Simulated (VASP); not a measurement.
# Si4Ni2Cl in VASP: a series of runs

Si4Ni2Cl is run at these levels: PBE+D3(BJ); tasks: single point.

Program: VASP 6.6.1. These are calculated values, not measurements. Logs are shortened: lines on timing, memory, paths and dates and some standing lists are left out, and cuts for length are marked.

### Step 1. The cell of the first run

The cell holds a slab with vacuum, 7 atoms: a = 3.805 Å, b = 3.805 Å, c = 21.958 Å, α = 90.00°, β = 90.00°, γ = 120.00°.

### Step 2. Single point, PBE+D3(BJ)

File INCAR:

```
SYSTEM = Si4Ni2Cl
PREC = Accurate
ENCUT = 520
EDIFF = 1E-6
ISMEAR = 0
SIGMA = 0.1
LREAL = .False.
LASPH = .True.
NELM = 60
ALGO = Normal
ISIF = 2
LWAVE = .False.
LCHARG = .False.
LDIPOL = .True.
IDIPOL = 3
DIPOL = 0.5 0.5 0.322
GGA = PE
IVDW = 12
NBANDS = 30
```

File KPOINTS:

```
Automatic mesh
0
Gamma
  9 9 1
  0 0 0
```

File POSCAR:

```
Si4Ni2Cl
1.0
    3.8050033500      0.0000000000      0.0000000000
   -1.9025016750      3.2952295626      0.0000000000
    0.0000000000      0.0000000000     21.9577179380
Si Ni Cl
4 2 1
Direct
    0.0000000000      0.0000000000      0.1821682932
    0.3333333333      0.6666666667      0.2529127174
    0.6666666667      0.3333333333      0.3239192436
    0.0000000000      0.0000000000      0.3897362177
    0.6666666667      0.3333333333      0.2175405053
    0.3333333333      0.6666666667      0.3579573843
    0.0000000000      0.0000000000      0.5309166449
```

Potentials or basis: VASP PAW PBE potentials, release 64 (Si, Ni, Cl).

The run is started by

```console
$ cat potpaw_PBE.64/Si/POTCAR potpaw_PBE.64/Ni/POTCAR potpaw_PBE.64/Cl/POTCAR > POTCAR
$ mpirun -np 1 vasp_std > vasp.out
```

OUTCAR:

```text
SYSTEM = Si4Ni2Cl
   PREC = Accurate
   ENCUT = 520
   EDIFF = 1E-6
   ISMEAR = 0
   LREAL = .False.
   LASPH = .True.
   NELM = 60
   ISIF = 2
   GGA = PE
   IVDW = 12
 IVDW          = 12

 ion  position               nearest neighbor table
   1  0.000  0.000  0.182-   5 2.33   5 2.33   5 2.33   2 2.69   2 2.69   2 2.69
   2  0.333  0.667  0.253-   6 2.31   5 2.33   5 2.33   5 2.33   1 2.69   1 2.69   1 2.69   3 2.69
                             3 2.69   3 2.69
   3  0.667  0.333  0.324-   6 2.32   6 2.32   6 2.32   5 2.34   4 2.63   4 2.63   4 2.63   2 2.69
                             2 2.69   2 2.69
   4  0.000  0.000  0.390-   6 2.30   6 2.30   6 2.30   3 2.63   3 2.63   3 2.63
   5  0.667  0.333  0.218-   2 2.33   1 2.33   2 2.33   1 2.33   1 2.33   2 2.33   3 2.34
   6  0.333  0.667  0.358-   4 2.30   4 2.30   4 2.30   2 2.31   3 2.32   3 2.32   3 2.32
   7  0.000  0.000  0.531-

  LATTYP: Found a hexagonal cell.
 ALAT       =     3.8050033500
 C/A-ratio  =     5.7707486481

  Lattice vectors:

 A1 = (   3.8050033500,   0.0000000000,   0.0000000000)
 A2 = (  -1.9025016750,   3.2952295626,   0.0000000000)
 A3 = (   0.0000000000,   0.0000000000,  21.9577179380)

Analysis of symmetry for initial positions (statically):
=====================================================================
 Subroutine PRICEL returns:
 Original cell was already a primitive cell.

 Routine SETGRP: Setting up the symmetry group for a
 hexagonal supercell.

 Subroutine GETGRP returns: Found  6 space group operations
 (whereof  6 operations were pure point group operations)
 out of a pool of 24 trial point group operations.

The static configuration has the point symmetry C_3v.

Analysis of symmetry for dynamics (positions and initial velocities):
=====================================================================
 Subroutine PRICEL returns:
 Original cell was already a primitive cell.

 Routine SETGRP: Setting up the symmetry group for a
 hexagonal supercell.

 Subroutine GETGRP returns: Found  6 space group operations
 (whereof  6 operations were pure point group operations)
 out of a pool of 24 trial point group operations.

The dynamic configuration has the point symmetry C_3v.

 Subroutine INISYM returns: Found  6 space group operations
 (whereof  6 operations are pure point group operations),
 and found     1 'primitive' translations

----------------------------------------------------------------------------------------

                                     Primitive cell

  volume of cell :     275.3138

  direct lattice vectors                    reciprocal lattice vectors
     3.805003350  0.000000000  0.000000000     0.262811858  0.151734497  0.000000000
    -1.902501675  3.295229563  0.000000000     0.000000000  0.303468994  0.000000000
     0.000000000  0.000000000 21.957717938     0.000000000  0.000000000  0.045542073

  length of vectors
     3.805003350  3.805003350 21.957717938     0.303468994  0.303468994  0.045542073

  position of ions in fractional coordinates (direct lattice)
     0.000000000  0.000000000  0.182168293
     0.333333333  0.666666667  0.252912717
     0.666666667  0.333333333  0.323919244
     0.000000000  0.000000000  0.389736218
     0.666666667  0.333333333  0.217540505
     0.333333333  0.666666667  0.357957384
     0.000000000  0.000000000  0.530916645

  ion indices of the primitive-cell ions
   primitive index   ion index
                 1           1
                 2           2
                 3           3
                 4           4
                 5           5
                 6           6
                 7           7

----------------------------------------------------------------------------------------

 KPOINTS: Automatic mesh

Automatic generation of k-mesh.
 Grid dimensions read from file:
 generate k-points for:    9    9    1

 Generating k-lattice:

  Cartesian coordinates                     Fractional coordinates (reciprocal lattice)
     0.029201318  0.016859389  0.000000000     0.111111111  0.000000000  0.000000000
     0.000000000  0.033718777  0.000000000     0.000000000  0.111111111  0.000000000
     0.000000000  0.000000000  0.045542073     0.000000000  0.000000000  1.000000000

  Length of vectors
     0.033718777  0.033718777  0.045542073

  Shift w.r.t. Gamma in fractional coordinates (k-lattice)
     0.000000000  0.000000000  0.000000000

 Subroutine IBZKPT returns following result:
 ===========================================

 Found     12 irreducible k-points:

 Following reciprocal coordinates:
            Coordinates               Weight
  0.000000  0.000000  0.000000      1.000000
  0.111111  0.000000  0.000000      6.000000
  0.222222 -0.000000  0.000000      6.000000
  0.333333 -0.000000  0.000000      6.000000
  0.444444 -0.000000  0.000000      6.000000
  0.111111  0.111111  0.000000      6.000000
  0.222222  0.111111  0.000000     12.000000
  0.333333  0.111111  0.000000     12.000000
  0.444444  0.111111  0.000000      6.000000
  0.222222  0.222222  0.000000      6.000000
  0.333333  0.222222  0.000000     12.000000
  0.333333  0.333333  0.000000      2.000000
   k-points           NKPTS =     12   k-points in BZ     NKDIM =     12   number of bands    NBANDS=     30
   number of dos      NEDOS =    301   number of ions     NIONS =      7
   total plane-waves  NPLWV = 131712
   dimension x,y,z NGX =    28 NGY =   28 NGZ =  168
   dimension x,y,z NGXF=    56 NGYF=   56 NGZF=  336
   ions per type =               4   2   1
   NGX,Y,Z   is equivalent  to a cutoff of  12.23, 12.23, 12.72 a.u.
   NGXF,Y,Z  is equivalent  to a cutoff of  24.47, 24.47, 25.44 a.u.
 SYSTEM =  Si4Ni2Cl
   PREC   = accura    normal or accurate (medium, high low for compatibility)
   ISTART =      0    job   : 0-new  1-cont  2-samecut
   ICHARG =      2    charge: 1-file 2-atom 10-const
   ISPIN  =      1    spin polarized calculation?
   LNONCOLLINEAR =      F non collinear calculations
   LSORBIT =      F    spin-orbit coupling
   LASPH  =      T    aspherical Exc in radial PAW
   ENCUT  =  520.0 eV  38.22 Ry    6.18 a.u.   7.07  7.07 40.83*2*pi/ulx,y,z
   NELM   =     60;   NELMIN=  2; NELMDL= -5     # of ELM steps
   EDIFF  = 0.1E-05   stopping-criterion for ELM
   LREAL  =      F    real-space projection
   EDIFFG = 0.1E-04   stopping-criterion for IOM
   NSW    =      0    number of steps for IOM
   IBRION =     -1    ionic relax: 0-MD 1-quasi-New 2-CG
   NFREE  =      0    steps in history (QN), initial steepest desc. (CG)
   ISIF   =      2    stress and relaxation
   ISYM   =      2    0-nonsym 1-usesym 2-fastsym
   POTIM  = 0.5000    time-step for ionic-motion
   TEBEG  =    0.0;   TEEND  =   0.0 temperature during run
   PSTRESS=    0.0 pullay stress
   NELECT =      43.0000    total number of electrons
   NUPDOWN=      -1.0000    fix difference up-down
   EMIN   =  10.00;   EMAX   =-10.00  energy-range for DOS
   EFERMI =   0.00;   METHOD = LEGACY
   ISMEAR =     0;   SIGMA  =   0.10  broadening in eV -4-tet -1-fermi 0-gaus
   EFERMI_NEDOS =   21; number of points for ismear=-14 and -15
   IALGO  =     38    algorithm
   IMIX   =      4    mixing-type and parameters
     AMIX     =   0.40;   BMIX     =  1.00
     AMIX_MAG =   1.60;   BMIX_MAG =  1.00
  volume/ion in A,a.u.               =      39.33       265.42
  Fermi-wavevector in a.u.,A,eV,Ry     =   0.881634  1.666047 10.575517  0.777279
  Thomas-Fermi vector in A             =   2.002157
   LORBIT       =      0    0 simple, 1 ext, 2 COOP (PROOUT), +10 PAW based schemes
   GGA     = PE    functional components
   LHFCALC =     F    Hartree Fock is set to
   AEXX    =    0.0000 exact exchange contribution
   IVDW    =    12    specifies the selected vdW correction
   LEPSILON=     F    determine dielectric tensor
   LRPA    =     F    only Hartree local field effects (RPA)
 non-spin polarized calculation
 Gauss-broadening in eV      SIGMA  =   0.10
  energy-cutoff  :      520.00
  volume of cell :      275.31
 maximum number of plane-waves:      7453
   NGX = 15   NGY = 15   NGZ = 81

 dipolmoment           0.000000      0.000000     -0.009745 electrons x Angstroem

 number of electron      43.0000007 magnetization

 dipolmoment           0.000000      0.000000      0.244440 electrons x Angstroem

 Free energy of the ion-electron system (eV)
  ---------------------------------------------------
  ext. energy  EPLUGINS =         0.00000000
  ---------------------------------------------------
  free energy    TOTEN  =       -34.59191826 eV

  energy without entropy =      -34.56938247  energy(sigma->0) =      -34.58065036

 E-fermi :  -0.9851     XC(G=0):  -5.0367

 val. band max:       -0.9872897995   @ k =   0.2222  -0.0000   0.0000
 cond. band min:      -0.9844327763   @ k =   0.1111   0.1111   0.0000
 fundamental gap:      0.0028570232
 Fermi energy:        -0.9851496505

 k-point     1 :       0.0000    0.0000    0.0000
  band No.  band energies     occupation
      1     -13.8990      2.00000
      2     -13.7649      2.00000
      3     -11.8670      2.00000
      4      -8.4484      2.00000
      5      -5.5894      2.00000
      6      -5.5894      2.00000
[... 22 lines left out ...]
     29       2.0221      0.00000
     30       3.0488      0.00000

 k-point     2 :       0.1111    0.0000    0.0000
  band No.  band energies     occupation
      1     -13.7909      2.00000
      2     -13.6853      2.00000
      3     -11.7056      2.00000
      4      -8.3690      2.00000
      5      -6.0520      2.00000
      6      -5.5635      2.00000
[... 22 lines left out ...]
     29       3.1905      0.00000
     30       3.2810      0.00000

 k-point     3 :       0.2222   -0.0000    0.0000
  band No.  band energies     occupation
      1     -13.6998      2.00000
      2     -13.2290      2.00000
      3     -11.2308      2.00000
      4      -8.2155      2.00000
      5      -6.9501      2.00000
      6      -5.9324      2.00000
[... 286 lines left out ...]
     29       4.0968      0.00000
     30       5.2558      0.00000

 k-point    12 :       0.3333    0.3333    0.0000
  band No.  band energies     occupation
      1     -13.5332      2.00000
      2     -10.1239      2.00000
      3     -10.0233      2.00000
      4      -9.3927      2.00000
      5      -8.6814      2.00000
      6      -6.6899      2.00000
[... 22 lines left out ...]
     29       4.8029      0.00000
     30       5.4204      0.00000

------------------------ aborting loop because EDIFF is reached ----------------------------------------

 vacuum level on the upper side and lower side of the slab       (xc-potential included)         1.546        -1.860

 Edisp (eV)   -2.00498

 E8    (eV) :    -0.8645

  FORCE on cell =-STRESS in cart. coord.  units (eV):
  Direction    XX          YY          ZZ          XY          YZ          ZX
  --------------------------------------------------------------------------------------
  -------------------------------------------------------------------------------------
  Total      -2.95068    -2.95068    -4.59356     0.00000     0.00000     0.00000
  in kB     -17.17138   -17.17138   -26.73204     0.00000     0.00000     0.00000
  external pressure =      -20.36 kB  Pullay stress =        0.00 kB

 VOLUME and BASIS-vectors are now :
 -----------------------------------------------------------------------------
  energy-cutoff  :      520.00
  volume of cell :      275.31
      direct lattice vectors                 reciprocal lattice vectors
     3.805003350  0.000000000  0.000000000     0.262811858  0.151734497  0.000000000
    -1.902501675  3.295229563  0.000000000     0.000000000  0.303468994  0.000000000
     0.000000000  0.000000000 21.957717938     0.000000000  0.000000000  0.045542073

 POSITION                                       TOTAL-FORCE (eV/Angst)
 -----------------------------------------------------------------------------------
      0.00000      0.00000      4.00000        -0.000000     -0.000000      0.601119
     -0.00000      2.19682      5.55339        -0.000000      0.000000     -0.453819
      1.90250      1.09841      7.11253        -0.000000      0.000000      0.235484
      0.00000      0.00000      8.55772        -0.000000      0.000000      1.850760
      1.90250      1.09841      4.77669         0.000000     -0.000000     -0.296377
     -0.00000      2.19682      7.85993         0.000000     -0.000000     -0.531367
      0.00000      0.00000     11.65772        -0.000000     -0.000000     -1.405800
 -----------------------------------------------------------------------------------
    total drift:                                0.000000     -0.000000      0.001024

  FREE ENERGIE OF THE ION-ELECTRON SYSTEM (eV)
  ---------------------------------------------------
  free  energy   TOTEN  =       -36.5969004421 eV

  energy  without entropy=      -36.5743646527  energy(sigma->0) =      -36.58563255

 vacuum level on the upper side and lower side of the slab         6.970         3.484
```

Run time: 3.2 min. Hardware: 1 thread of Intel Xeon 6975P-C (Granite Rapids), shared host; peak memory 0.41 GiB.

What came out:

```yaml
Free_energy: -36.5969 eV
Largest_force: 1.851 eV/Å
Band_gap_on_the_k_mesh: zero (an odd number of electrons rules out a gap without spin polarisation)
Dispersion_energy_per_atom: -0.286 eV
```

Forces on the atoms (eV/Å):
```
Si   0.000  0.000  0.601
Si   0.000  0.000 -0.454
Si   0.000  0.000  0.235
Si   0.000  0.000  1.851
Ni   0.000  0.000 -0.296
Ni   0.000  0.000 -0.531
Cl   0.000  0.000 -1.406
```

Caveat: an odd number of electrons without spin polarisation forces a metal; a magnetic or distorted state may lie lower. With open d or f shells a metallic result of PBE can be an artefact of self-interaction; +U or a hybrid may open a gap.

(Continued in part 2 of 3.)

The gap in the log of VASP goes by the Fermi energy; the results here count the filled bands.